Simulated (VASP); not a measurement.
# C (Imma) in VASP: further runs

Runs on C. Level: r2SCAN. Tasks: single point.

All numbers are computed with VASP 6.6.1; they aren't measurements. Logs are shortened: lines on timing, memory, paths and dates and some standing lists are left out, and cuts for length are marked.

## Step 1: The cell of the first run

The structure is orthorhombic, space group Imma (No. 74). Conventional cell: a = 2.491 Å, b = 2.554 Å, c = 3.567 Å, α = 90.00°, β = 90.00°, γ = 90.00°. Within 2.0 Å of C (site symmetry mm2) lie 4 C at 1.53 to 1.56 Å.

## Step 2: Single point, r2SCAN (strain +0.0250 x Voigt [0, 0, 0, 1, 0, 0])

Input file POSCAR:

```
C
1.0
    0.0000000000      1.8056925000      1.8056925000
    1.7834000000      0.0222925000      1.7834000000
    1.7834000000      1.7834000000      0.0222925000
C
2
Direct
    0.5000000000      0.5000000000      0.5000000000
    0.7500000000      0.7500000000      0.7500000000
```

Input file INCAR.step1:

```
PREC = Accurate
ENCUT = 1430
ISMEAR = 0
SIGMA = 0.05
LREAL = False
LASPH = True
NELM = 120
NBANDS = 11
GGA = PE
ALGO = Normal
EDIFF = 1E-5
LWAVE = True
LCHARG = False
GGA_COMPAT = False
```

Input file INCAR.step2:

```
PREC = Accurate
ENCUT = 1430
EDIFF = 1E-6
ISMEAR = 0
SIGMA = 0.05
LREAL = False
LASPH = True
NELM = 120
ALGO = Normal
ISIF = 2
LWAVE = False
LCHARG = False
METAGGA = R2SCAN
LMIXTAU = True
NBANDS = 11
ISTART = 1
GGA_COMPAT = False
```

Input file KPOINTS:

```
regular mesh
0
Gamma
  12 12 12
```

Potentials or basis: VASP PAW PBE potentials, release 64 (C_h).

Started as:

```
cat potpaw_PBE.64/C_h/POTCAR > POTCAR
cp INCAR.step1 INCAR
mpirun -np 1 vasp_std > vasp.out
cp INCAR.step2 INCAR
mpirun -np 1 vasp_std > vasp.out
```

OUTCAR:

```text
PREC = Accurate
   ENCUT = 1430
   EDIFF = 1E-6
   ISMEAR = 0
   LREAL = False
   LASPH = True
   NELM = 120
   ISIF = 2
   METAGGA = R2SCAN
   ISTART = 1

 ion  position               nearest neighbor table
   1  0.500  0.500  0.500-
   2  0.750  0.750  0.750-

  LATTYP: Found a body centered orthorhombic cell.
 ALAT       =     2.4905821113
 B/A-ratio  =     1.0253164557
 C/A-ratio  =     1.4321149999

  Lattice vectors:

 A1 = (  -1.7834000000,   1.7834000000,   0.0222925000)
 A2 = (  -1.7834000000,  -1.7834000000,  -0.0222925000)
 A3 = (   1.7834000000,   0.0222925000,   1.7834000000)

Analysis of symmetry for initial positions (statically):
=====================================================================
 Subroutine PRICEL returns:
 Original cell was already a primitive cell.

 Routine SETGRP: Setting up the symmetry group for a
 body centered orthorhombic supercell.

 Subroutine GETGRP returns: Found  8 space group operations
 (whereof  4 operations were pure point group operations)
 out of a pool of  8 trial point group operations.

The static configuration has the point symmetry C_2v.
 The point group associated with its full space group is D_2h.

Analysis of symmetry for dynamics (positions and initial velocities):
=====================================================================
 Subroutine PRICEL returns:
 Original cell was already a primitive cell.

 Routine SETGRP: Setting up the symmetry group for a
 body centered orthorhombic supercell.

 Subroutine GETGRP returns: Found  8 space group operations
 (whereof  4 operations were pure point group operations)
 out of a pool of  8 trial point group operations.

The dynamic configuration has the point symmetry C_2v.
 The point group associated with its full space group is D_2h.

 Subroutine INISYM returns: Found  8 space group operations
 (whereof  4 operations are pure point group operations),
 and found     1 'primitive' translations

----------------------------------------------------------------------------------------

                                     Primitive cell

  volume of cell :      11.3425

  direct lattice vectors                    reciprocal lattice vectors
     0.000000000  1.805692500  1.805692500    -0.280363351  0.276902075  0.276902075
     1.783400000  0.022292500  1.783400000     0.280363351 -0.283912254  0.283912254
[... 91 lines left out ...]
   ISIF   =      2    stress and relaxation
   ISYM   =      2    0-nonsym 1-usesym 2-fastsym
   POTIM  = 0.5000    time-step for ionic-motion
   TEBEG  =    0.0;   TEEND  =   0.0 temperature during run
   PSTRESS=    0.0 pullay stress
   NELECT =       8.0000    total number of electrons
   NUPDOWN=      -1.0000    fix difference up-down
   EMIN   =  10.00;   EMAX   =-10.00  energy-range for DOS
   EFERMI =   0.00;   METHOD = LEGACY
   ISMEAR =     0;   SIGMA  =   0.05  broadening in eV -4-tet -1-fermi 0-gaus
   EFERMI_NEDOS =   21; number of points for ismear=-14 and -15
   IALGO  =     38    algorithm
   IMIX   =      4    mixing-type and parameters
     AMIX     =   0.40;   BMIX     =  1.00
     AMIX_MAG =   1.60;   BMIX_MAG =  1.00
  volume/ion in A,a.u.               =       5.67        38.27
  Fermi-wavevector in a.u.,A,eV,Ry     =   1.457254  2.753811 28.893198  2.123590
  Thomas-Fermi vector in A             =   2.574077
   LORBIT       =      0    0 simple, 1 ext, 2 COOP (PROOUT), +10 PAW based schemes
   METAGGA = R2SCAN    functional components
   LHFCALC =     F    Hartree Fock is set to
   AEXX    =    0.0000 exact exchange contribution
   IVDW    =     0    specifies the selected vdW correction
   LEPSILON=     F    determine dielectric tensor
   LRPA    =     F    only Hartree local field effects (RPA)
 non-spin polarized calculation
 Gauss-broadening in eV      SIGMA  =   0.05
  energy-cutoff  :     1430.00
  volume of cell :       11.34
 maximum number of plane-waves:      1409
   NGX = 15   NGY = 15   NGZ = 15

 number of electron       8.0000000 magnetization

 Free energy of the ion-electron system (eV)
  ---------------------------------------------------
  ext. energy  EPLUGINS =         0.00000000
  ---------------------------------------------------
  free energy    TOTEN  =       -19.70917085 eV

  energy without entropy =      -19.70917085  energy(sigma->0) =      -19.70917085

 E-fermi :  11.2887     XC(G=0): -14.2702

 val. band max:       10.9135723309   @ k =   0.0000   0.0000   0.0000
 cond. band min:      15.2375475834   @ k =   0.0000   0.4167   0.4167
 fundamental gap:      4.3239752525
 Fermi energy:        11.2886627863

 k-point     1 :       0.0000    0.0000    0.0000
  band No.  band energies     occupation
      1     -11.7635      2.00000
      2      10.8971      2.00000
      3      10.9114      2.00000
      4      10.9136      2.00000
      5      16.4015      0.00000
      6      16.7500      0.00000
      7      17.1822      0.00000
      8      24.8122      0.00000
      9      31.3217      0.00000
     10      38.2632      0.00000
     11      38.2814      0.00000
[... 309 lines left out ...]
 k-point    24 :       0.3333    0.1667    0.0000
  band No.  band energies     occupation
      1      -8.9089      2.00000
      2       3.2028      2.00000
      3       6.9103      2.00000
      4       7.2436      2.00000
      5      17.3174      0.00000
      6      22.3168      0.00000
      7      22.5933      0.00000
      8      23.4512      0.00000
      9      32.7444      0.00000
     10      33.8660      0.00000
     11      39.0855      0.00000

 [... further k-points ...]

------------------------ aborting loop because EDIFF is reached ----------------------------------------

  FORCE on cell =-STRESS in cart. coord.  units (eV):
  Direction    XX          YY          ZZ          XY          YZ          ZX
  --------------------------------------------------------------------------------------
  -------------------------------------------------------------------------------------
  Total       -0.2126426     -0.1838693     -0.1838693      0.0000000     -1.0287230      0.0000000
  in kB      -30.0367166    -25.9723630    -25.9723630      0.0000000   -145.3117107      0.0000000
  external PRESSURE =     -27.3271475 kB  Pullay stress =       0.0000000 kB

 VOLUME and BASIS-vectors are now :
 -----------------------------------------------------------------------------
  energy-cutoff  :     1430.00
  volume of cell :       11.34
      direct lattice vectors                 reciprocal lattice vectors
     0.000000000  1.805692500  1.805692500    -0.280363351  0.276902075  0.276902075
     1.783400000  0.022292500  1.783400000     0.280363351 -0.283912254  0.283912254
     1.783400000  1.783400000  0.022292500     0.280363351  0.283912254 -0.283912254

 POSITION                                       TOTAL-FORCE (eV/Angst)
 -----------------------------------------------------------------------------------
      1.78340      1.80569      1.80569         0.044824      0.000000      0.000000
      2.67510      2.70854      2.70854        -0.044824     -0.000000     -0.000000
 -----------------------------------------------------------------------------------
    total drift:                               -0.000000     -0.000000      0.000000

  FREE ENERGIE OF THE ION-ELECTRON SYSTEM (eV)
  ---------------------------------------------------
  free  energy   TOTEN  =       -19.7091708520 eV

  energy  without entropy=      -19.7091708520  energy(sigma->0) =      -19.70917085
```

OSZICAR.step1:

```text
N       E                     dE             d eps       ncg     rms          rms(c)
DAV:   1     0.234308939491E+02    0.23431E+02   -0.84879E+03  6160   0.157E+03
DAV:   2    -0.173726687399E+02   -0.40804E+02   -0.38464E+02  8558   0.210E+02
DAV:   3    -0.188193251890E+02   -0.14467E+01   -0.14414E+01  7472   0.323E+01
DAV:   4    -0.188237795301E+02   -0.44543E-02   -0.44540E-02  6734   0.200E+00
DAV:   5    -0.188237850241E+02   -0.54940E-05   -0.54940E-05  7179   0.748E-02    0.480E+00
DAV:   6    -0.183585928073E+02    0.46519E+00   -0.23946E-01  6459   0.352E+00    0.264E+00
DAV:   7    -0.182007644947E+02    0.15783E+00   -0.29743E-01  6786   0.391E+00    0.357E-01
DAV:   8    -0.182026573001E+02   -0.18928E-02   -0.86800E-03  6535   0.876E-01    0.407E-02
DAV:   9    -0.182027046655E+02   -0.47365E-04   -0.58328E-05  7603   0.695E-02    0.189E-02
DAV:  10    -0.182027226713E+02   -0.18006E-04   -0.14764E-05  6721   0.348E-02    0.241E-03
DAV:  11    -0.182027226030E+02    0.68273E-07   -0.42597E-07  3272   0.667E-03
   1 F= -.18202723E+02 E0= -.18202723E+02  d E =-.180527E-18
```

Run time: 4 min. Hardware: 1 thread of Intel Xeon Platinum 8259CL at 2.50GHz (Skylake/Cascade Lake), shared host; peak memory 0.26 GiB.

Results:

```
Free energy            : -19.7092 eV
Pressure               : -2.7 GPa
Largest force          : 0.045 eV/Å
Band gap on the k mesh : 4.32 eV (least direct gap 5.49 eV)
```

Forces on the atoms (eV/Å):
```
C    0.045  0.000  0.000
C   -0.045  0.000  0.000
```

Levels at points of the mesh, in eV from the valence-band top:
```tsv
k point	band 1	band 2	band 3	band 4	band 5	band 6	band 7	band 8
(0.00, 0.00, 0.00)	-22.68	-0.02	0.00	0.00	5.49	5.84	6.27	13.90
(0.50, 0.00, 0.00)	-16.92	-14.01	-2.88	-2.82	8.67	9.19	9.56	16.75
(0.00, 0.50, 0.00)	-16.55	-14.05	-3.12	-3.05	8.63	8.66	9.23	16.69
(0.50, 0.50, 0.00)	-13.57	-13.57	-6.64	-6.64	5.02	5.02	17.87	17.87
(0.00, 0.50, 0.50)	-13.73	-13.42	-6.90	-6.38	4.52	5.54	17.88	17.95
```

Caveat: the cell differs from its parent crystal (strain +0.0250 x Voigt [0, 0, 0, 1, 0, 0]); the PAW data sets were made with another functional, which shifts forces and pressure a little.

(Part 1 of 2 ends here.)
